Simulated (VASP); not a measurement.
# MoS2 in VASP: single point with PBE+D3(BJ)

Aim: the single point of MoS2 with PBE+D3(BJ).

All numbers are computed with VASP 6.6.1; they aren't measurements. Logs are shortened: lines on timing, memory, paths and dates and some standing lists are left out, and cuts for length are marked.

### 1 The cell of the first run

The cell holds a slab with vacuum, 6 atoms: a = 3.185 Å, b = 3.185 Å, c = 27.551 Å, α = 90.00°, β = 90.00°, γ = 120.00°.

### 2 Single point, PBE+D3(BJ), collinear spin

File INCAR:

```
  ALGO = Normal
  DIPOL = 0.5 0.5 0.500
  EDIFF = 1E-6
  ENCUT = 520
  GGA = PE
  IDIPOL = 3
  ISIF = 2
  ISMEAR = 0
  ISPIN = 2
  IVDW = 12
  LASPH = True
  LCHARG = False
  LDIPOL = True
  LMAXMIX = 4
  LORBIT = 11
  LREAL = False
  LWAVE = False
  MAGMOM = 0 0 0 0 1 1
  NBANDS = 39
  NELM = 150
  PREC = Accurate
  SIGMA = 0.05
```

File KPOINTS:

```
k-points
0
Gamma
  9 9 1
```

File POSCAR:

```
MoS2
1.0
    3.1845414578      0.0000000000      0.0000000000
   -1.5922707289      2.7578938019      0.0000000000
    0.0000000000      0.0000000000     27.5512713955
S Mo
4 2
Direct
    0.6666666667      0.3333333333      0.3345476343
    0.6666666667      0.3333333333      0.4474929408
    0.3333333333      0.6666666667      0.5525070489
    0.3333333333      0.6666666667      0.6654523827
    0.3333333333      0.6666666667      0.3910401497
    0.6666666667      0.3333333333      0.6089598437
```

Potentials or basis: VASP PAW PBE potentials, release 64 (S, Mo_sv).

Run with:

```console
$ cat potpaw_PBE.64/S/POTCAR potpaw_PBE.64/Mo_sv/POTCAR > POTCAR
$ mpirun -np 1 vasp_std > vasp.out
```

OUTCAR:

```text
EDIFF = 1E-6
   ENCUT = 520
   GGA = PE
   ISIF = 2
   ISMEAR = 0
   ISPIN = 2
   IVDW = 12
   LASPH = True
   LORBIT = 11
   LREAL = False
   NELM = 150
   PREC = Accurate
 IVDW          = 12

 ion  position               nearest neighbor table
   1  0.667  0.333  0.335-   5 2.41   5 2.41   5 2.41
   2  0.667  0.333  0.447-   5 2.41   5 2.41   5 2.41
   3  0.333  0.667  0.553-   6 2.41   6 2.41   6 2.41
   4  0.333  0.667  0.665-   6 2.41   6 2.41   6 2.41
   5  0.333  0.667  0.391-   2 2.41   2 2.41   2 2.41   1 2.41   1 2.41   1 2.41
   6  0.667  0.333  0.609-   3 2.41   3 2.41   3 2.41   4 2.41   4 2.41   4 2.41

  LATTYP: Found a hexagonal cell.
 ALAT       =     3.1845414578
 C/A-ratio  =     8.6515662492

  Lattice vectors:

 A1 = (   3.1845414578,   0.0000000000,   0.0000000000)
 A2 = (  -1.5922707289,   2.7578938019,   0.0000000000)
 A3 = (   0.0000000000,   0.0000000000,  27.5512713955)

Analysis of symmetry for initial positions (statically):
=====================================================================
 Subroutine PRICEL returns:
 Original cell was already a primitive cell.

 Routine SETGRP: Setting up the symmetry group for a
 hexagonal supercell.

 Subroutine GETGRP returns: Found 12 space group operations
 (whereof 12 operations were pure point group operations)
 out of a pool of 24 trial point group operations.

The static configuration has the point symmetry D_3d.

Analysis of symmetry for dynamics (positions and initial velocities):
=====================================================================
 Subroutine PRICEL returns:
 Original cell was already a primitive cell.

 Routine SETGRP: Setting up the symmetry group for a
 hexagonal supercell.

 Subroutine GETGRP returns: Found 12 space group operations
 (whereof 12 operations were pure point group operations)
 out of a pool of 24 trial point group operations.

The dynamic configuration has the point symmetry D_3d.

Analysis of structural, dynamic, and magnetic symmetry:
=====================================================================
 Subroutine PRICEL returns:
 Original cell was already a primitive cell.

 Routine SETGRP: Setting up the symmetry group for a
 hexagonal supercell.

 Subroutine GETGRP returns: Found 12 space group operations
 (whereof 12 operations were pure point group operations)
 out of a pool of 24 trial point group operations.

The overall configuration has the point symmetry D_3d.

 Subroutine INISYM returns: Found 12 space group operations
 (whereof 12 operations are pure point group operations),
 and found     1 'primitive' translations

----------------------------------------------------------------------------------------

                                     Primitive cell

  volume of cell :     241.9725

  direct lattice vectors                    reciprocal lattice vectors
     3.184541458  0.000000000  0.000000000     0.314016951  0.181297771  0.000000000
    -1.592270729  2.757893802  0.000000000     0.000000000  0.362595543  0.000000000
     0.000000000  0.000000000 27.551271395     0.000000000  0.000000000  0.036295966

  length of vectors
     3.184541458  3.184541458 27.551271395     0.362595543  0.362595543  0.036295966

  position of ions in fractional coordinates (direct lattice)
     0.666666667  0.333333333  0.334547634
     0.666666667  0.333333333  0.447492941
     0.333333333  0.666666667  0.552507049
     0.333333333  0.666666667  0.665452383
     0.333333333  0.666666667  0.391040150
     0.666666667  0.333333333  0.608959844

  ion indices of the primitive-cell ions
   primitive index   ion index
                 1           1
                 2           2
                 3           3
                 4           4
                 5           5
                 6           6

[... 37 lines left out ...]
  0.222222  0.222222  0.000000      6.000000
  0.333333  0.222222  0.000000     12.000000
  0.333333  0.333333  0.000000      2.000000
   k-points           NKPTS =     12   k-points in BZ     NKDIM =     12   number of bands    NBANDS=     39
   number of dos      NEDOS =    301   number of ions     NIONS =      6
   total plane-waves  NPLWV = 120960
   dimension x,y,z NGX =    24 NGY =   24 NGZ =  210
   dimension x,y,z NGXF=    48 NGYF=   48 NGZF=  420
   ions per type =               4   2
   NGX,Y,Z   is equivalent  to a cutoff of  12.53, 12.53, 12.67 a.u.
   NGXF,Y,Z  is equivalent  to a cutoff of  25.06, 25.06, 25.34 a.u.
 SYSTEM =  unknown system
   PREC   = accura    normal or accurate (medium, high low for compatibility)
   ISTART =      0    job   : 0-new  1-cont  2-samecut
   ICHARG =      2    charge: 1-file 2-atom 10-const
   ISPIN  =      2    spin polarized calculation?
   LNONCOLLINEAR =      F non collinear calculations
   LSORBIT =      F    spin-orbit coupling
   LASPH  =      T    aspherical Exc in radial PAW
   ENCUT  =  520.0 eV  38.22 Ry    6.18 a.u.   5.92  5.92 51.23*2*pi/ulx,y,z
   NELM   =    150;   NELMIN=  2; NELMDL= -5     # of ELM steps
   EDIFF  = 0.1E-05   stopping-criterion for ELM
   LREAL  =      F    real-space projection
   EDIFFG = 0.1E-04   stopping-criterion for IOM
   NSW    =      0    number of steps for IOM
   IBRION =     -1    ionic relax: 0-MD 1-quasi-New 2-CG
   NFREE  =      0    steps in history (QN), initial steepest desc. (CG)
   ISIF   =      2    stress and relaxation
   ISYM   =      2    0-nonsym 1-usesym 2-fastsym
   POTIM  = 0.5000    time-step for ionic-motion
   TEBEG  =    0.0;   TEEND  =   0.0 temperature during run
   PSTRESS=    0.0 pullay stress
   NELECT =      52.0000    total number of electrons
   NUPDOWN=      -1.0000    fix difference up-down
   EMIN   =  10.00;   EMAX   =-10.00  energy-range for DOS
   EFERMI =   0.00;   METHOD = LEGACY
   ISMEAR =     0;   SIGMA  =   0.05  broadening in eV -4-tet -1-fermi 0-gaus
   EFERMI_NEDOS =   21; number of points for ismear=-14 and -15
   IALGO  =     38    algorithm
   IMIX   =      4    mixing-type and parameters
     AMIX     =   0.40;   BMIX     =  1.00
     AMIX_MAG =   1.60;   BMIX_MAG =  1.00
  volume/ion in A,a.u.               =      40.33       272.15
  Fermi-wavevector in a.u.,A,eV,Ry     =   0.980590  1.853046 13.082761  0.961556
  Thomas-Fermi vector in A             =   2.111531
   LORBIT       =     11    0 simple, 1 ext, 2 COOP (PROOUT), +10 PAW based schemes
   GGA     = PE    functional components
   LHFCALC =     F    Hartree Fock is set to
   AEXX    =    0.0000 exact exchange contribution
   IVDW    =    12    specifies the selected vdW correction
   LEPSILON=     F    determine dielectric tensor
   LRPA    =     F    only Hartree local field effects (RPA)
 spin polarized calculation
 Gauss-broadening in eV      SIGMA  =   0.05
  energy-cutoff  :      520.00
  volume of cell :      241.97
 maximum number of plane-waves:      6554
 NGX is ok and might be reduce to    24

 dipolmoment           0.000000      0.000000     -0.000000 electrons x Angstroem

 number of electron      51.9999999 magnetization       0.0000052

 dipolmoment           0.000000      0.000000      0.000001 electrons x Angstroem

 Free energy of the ion-electron system (eV)
  ---------------------------------------------------
  ext. energy  EPLUGINS =         0.00000000
  ---------------------------------------------------
  free energy    TOTEN  =       -43.63434550 eV

  energy without entropy =      -43.63434550  energy(sigma->0) =      -43.63434550

 E-fermi :   0.6363     XC(G=0):  -5.1714

 val. band max:        0.3167874860   @ k =   0.0000   0.0000   0.0000
 cond. band min:       1.3714235822   @ k =   0.3333   0.3333   0.0000
 fundamental gap:      1.0546360963
 Fermi energy:         0.6362832691

 spin component 1

 k-point     1 :       0.0000    0.0000    0.0000
  band No.  band energies     occupation
      1     -61.1374      1.00000
      2     -61.1374      1.00000
      3     -35.2772      1.00000
      4     -35.2771      1.00000
      5     -35.0774      1.00000
      6     -35.0774      1.00000
[... 481 lines left out ...]
     37       7.5264      0.00000
     38       7.5265      0.00000
 Fermi energy:         0.6362832691

 spin component 2

 k-point     1 :       0.0000    0.0000    0.0000
  band No.  band energies     occupation
      1     -61.1374      1.00000
      2     -61.1374      1.00000
      3     -35.2772      1.00000
      4     -35.2771      1.00000
      5     -35.0774      1.00000
      6     -35.0774      1.00000
[... 481 lines left out ...]
     37       7.5264      0.00000
     38       7.5265      0.00000
 [bands above 38 left out]

------------------------ aborting loop because EDIFF is reached ----------------------------------------

 vacuum level on the upper side and lower side of the slab       (xc-potential included)        -0.001        -0.001

 Edisp (eV)   -2.21997

 E8    (eV) :    -0.9272

  FORCE on cell =-STRESS in cart. coord.  units (eV):
  Direction    XX          YY          ZZ          XY          YZ          ZX
  --------------------------------------------------------------------------------------
  -------------------------------------------------------------------------------------
  Total      -1.94086    -1.94086    -0.05321    -0.00000     0.00000     0.00000
  in kB     -12.85108   -12.85108    -0.35231    -0.00000     0.00000     0.00000
  external pressure =       -8.68 kB  Pullay stress =        0.00 kB

 VOLUME and BASIS-vectors are now :
 -----------------------------------------------------------------------------
  energy-cutoff  :      520.00
  volume of cell :      241.97
      direct lattice vectors                 reciprocal lattice vectors
     3.184541458  0.000000000  0.000000000     0.314016951  0.181297771  0.000000000
    -1.592270729  2.757893802  0.000000000     0.000000000  0.362595543  0.000000000
     0.000000000  0.000000000 27.551271395     0.000000000  0.000000000  0.036295966

 POSITION                                       TOTAL-FORCE (eV/Angst)
 -----------------------------------------------------------------------------------
      1.59227      0.91930      9.21721         0.000000      0.000000      0.008784
      1.59227      0.91930     12.32900         0.000000     -0.000000     -0.033581
     -0.00000      1.83860     15.22227        -0.000000      0.000000      0.033581
     -0.00000      1.83860     18.33406        -0.000000     -0.000000     -0.008784
     -0.00000      1.83860     10.77365         0.000000      0.000000      0.002855
      1.59227      0.91930     16.77762        -0.000000      0.000000     -0.002855
 -----------------------------------------------------------------------------------
    total drift:                               -0.000000      0.000000      0.000421

  FREE ENERGIE OF THE ION-ELECTRON SYSTEM (eV)
  ---------------------------------------------------
  free  energy   TOTEN  =       -45.8543111408 eV

  energy  without entropy=      -45.8543111408  energy(sigma->0) =      -45.85431114

 vacuum level on the upper side and lower side of the slab         5.650         5.650

 total charge

# of ion       s       p       d       tot
------------------------------------------
    1        1.363   2.339   0.000   3.702
    2        1.365   2.339   0.000   3.704
    3        1.365   2.339   0.000   3.704
    4        1.363   2.339   0.000   3.702
    5        2.290   6.217   3.938  12.445
    6        2.290   6.217   3.938  12.445
--------------------------------------------------
tot         10.035  21.791   7.876  39.702

 magnetization (x)

# of ion       s       p       d       tot
------------------------------------------
    1        0.000  -0.000   0.000  -0.000
    2       -0.000   0.000   0.000   0.000
    3       -0.000   0.000   0.000   0.000
    4        0.000  -0.000   0.000  -0.000
    5       -0.000  -0.000   0.000   0.000
    6       -0.000  -0.000   0.000   0.000
--------------------------------------------------
tot          0.000   0.000   0.000   0.000
```

Run time: 12 min. Hardware: 1 thread of Intel Xeon Platinum 8375C at 2.90GHz (Ice Lake), shared host; peak memory 0.51 GiB.

Results:

- Free energy: -45.8543 eV
- Largest force: 0.034 eV/Å
- Band gap on the k mesh: 1.05 eV (least direct gap 1.63 eV)
- Net moment: 0.00 μB per cell
- Valence electrons inside the program's atomic spheres: S 3.70; Mo 12.45
- Dispersion energy per atom: -0.370 eV

Forces on the atoms (eV/Å):
```
S    0.000  0.000  0.009
S    0.000  0.000 -0.034
S    0.000  0.000  0.034
S    0.000  0.000 -0.009
Mo   0.000  0.000  0.003
Mo   0.000  0.000 -0.003
```

Levels at points of the mesh, in eV from the valence-band top:
Spin up:
```tsv
k point	band 24	band 25	band 26	band 27	band 28	band 29
(0.00, 0.00, 0.00)	-1.75	-0.74	0.00	2.14	2.14	2.16
```
Spin down:
```
           k point  band 22  band 23  band 24  band 25  band 26  band 27  band 28  band 29  band 30  band 31
(0.00, 0.00, 0.00)    -2.11    -2.11    -1.75    -0.74     0.00     2.14     2.14     2.16     2.16     2.37
```
